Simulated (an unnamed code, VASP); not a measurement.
One calculation of Ge, two programs

Contents of POSCAR:

```
Ge
1.0
    4.0122815186      0.0000000000      0.0000000000
   -2.0061407593      3.4747377222      0.0000000000
    0.0000000000      0.0000000000     20.0950000000
Ge
4
Direct
    0.1666666667      0.3333333333      0.3975849119
    0.5000000000      1.0000000000      0.4339595951
    0.5000000000      1.0000000000      0.5660404754
    0.8333333333      0.6666666667      0.6024150180
```

File INCAR.step1:

```
  PREC = Accurate
  ENCUT = 520
  ISMEAR = -1
  SIGMA = 0.02
  LREAL = False
  LASPH = True
  NELM = 80
  LDIPOL = True
  IDIPOL = 3
  DIPOL = 0.5 0.5 0.500
  NBANDS = 36
  GGA = PE
  ALGO = Normal
  EDIFF = 1E-4
  LWAVE = True
  LCHARG = False
```

The input INCAR.step2:

```
  PREC = Accurate
  ENCUT = 520
  EDIFF = 1E-6
  ISMEAR = -1
  SIGMA = 0.02
  LREAL = False
  LASPH = True
  NELM = 80
  ALGO = Normal
  ISIF = 2
  LWAVE = False
  LCHARG = False
  LDIPOL = True
  IDIPOL = 3
  DIPOL = 0.5 0.5 0.500
  METAGGA = R2SCAN
  LMIXTAU = True
  NBANDS = 36
  ISTART = 1
```

KPOINTS

```
Automatic mesh
0
Gamma
  9 9 1
```

Input for the unnamed code:

```yaml
crystal:
  lattice:
    - [4.0122815186, 0.0, 0.0]
    - [-2.0061407593, 3.4747377222, 0.0]
    - [0.0, 0.0, 20.095]
  atoms:
    - { symbol: Ge, position: [0.1666666667, 0.3333333333, 0.3975849119] }
    - { symbol: Ge, position: [0.5, 1.0, 0.4339595951] }
    - { symbol: Ge, position: [0.5, 1.0, 0.5660404754] }
    - { symbol: Ge, position: [0.8333333333, 0.6666666667, 0.602415018] }
  periodic: [true, true, false]
kpoints:
  mp_grid: { grid: [9, 9, 1] }
scf:
  occupations: { method: fermi_dirac, width: 0.02 }
hamiltonian:
  xc: r2scan
  pseudopotentials: { kind: paw }
output:
  forces: true
  stress: true
  eigenvalues: true
  write_density: true
  write_potential: true
  elf: true
  volumetric_format: npy
```

Alike in both runs: task single point; functional r2SCAN; k mesh 9 × 9 × 1; occupations fermi-dirac, width 0.02 eV; no spin polarisation.

|  | VASP | unnamed code |
| --- | --- | --- |
| version | VASP 6.6.1 | unnamed code |
| potentials or method | VASP PAW PBE potentials, release 64 (Ge_d) | PAW with the unnamed code's default frozen-core files, scalar-relativistic |
| plane-wave cutoff (eV) | 520 | 500 |
| valence electrons in the cell | 56 | 56 |

|  | VASP | unnamed code | unnamed code less VASP |
| --- | --- | --- | --- |
| rms of the force components (eV/Å) | 0.008 | 0.001 | -0.0065 |

VASP's potentials were made for PBE, not for r2SCAN. Atom by atom the forces differ by 0.009 eV/Å (rms over components). The unnamed code's warnings: slab cell height set, structure snapped to symmetry, xc potential rough in thin density.

Cost of the runs:

|  | unnamed code | VASP |
| --- | --- | --- |
| wall time | 40 s | not given |
| run on | 1 thread | 1 core |
| processor | Intel Xeon Platinum 8488C (Sapphire Rapids) | Intel Xeon Platinum 8259CL (Skylake/Cascade Lake) |
| launch command | `dft run input.yaml --threads 1 --pin off --max-ram 3584MiB --backend cpu --events-out ev --progress --plain --runs-dir out` | `mpirun -np 1 vasp_std > vasp.out` |

Each run was timed once on a host shared with other jobs, which can slow it. A run may also have computed things that aren't shown. The unnamed code was a development build. These times show the scale of the cost.
